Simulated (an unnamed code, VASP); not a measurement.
**Two plane-wave programs on C**

```
CELL_PARAMETERS angstrom
0.00000 1.76572 1.76572
1.76572 0.00000 1.76572
1.76572 1.76572 0.00000
ATOMIC_POSITIONS crystal
C 0.00000 0.00000 0.00000
C 0.25000 0.25000 0.25000
```

Alike in both runs: functional LDA; k mesh 12 × 12 × 12; occupations gaussian, width 0.02 eV; no spin polarisation.

The unnamed code relaxed the structure, and its values are those at the end. VASP's run is a single point on that final structure, the one shown.

|  | VASP | unnamed code |
| --- | --- | --- |
| version | VASP 6.6.1 | unnamed code |
| potentials or method | VASP PAW LDA potentials, release 64 (C), cutoff 600 eV | scalar-relativistic, plane waves, PAW |
| valence electrons in the cell | 8 | 8 |

|  | VASP | unnamed code | unnamed code less VASP |
| --- | --- | --- | --- |
| gap on the k mesh at the Fermi level (eV) | 4.20 | 4.20 | +0.004 |
| least direct gap on the mesh (eV) | 5.63 | 5.62 | -0.004 |
| pressure (GPa) | 0.9 | 0.0 | -0.95 |

LDA's correlation is that of Perdew and Zunger in VASP and of Perdew and Wang (1992) in the unnamed code.

Time and hardware:

|  | unnamed code | VASP |
| --- | --- | --- |
| wall time | 1.2 s | not given |
| run on | 2 threads | 1 core |
| processor | AMD EPYC 7R13 (Zen 3) | Intel Xeon Platinum 8375C (Ice Lake) |
| launch command | `dft run input.yaml --threads 2 --pin off --max-ram 32768MiB --backend cpu --events-out ev --progress --plain --runs-dir out` | `mpirun -np 1 vasp_std > vasp.out` |

Each time is that of a single run on a shared host, so it is rough. The unnamed code's time covers its whole relaxation, of 4 steps. The unnamed code was a development build. These times show the scale of the cost.
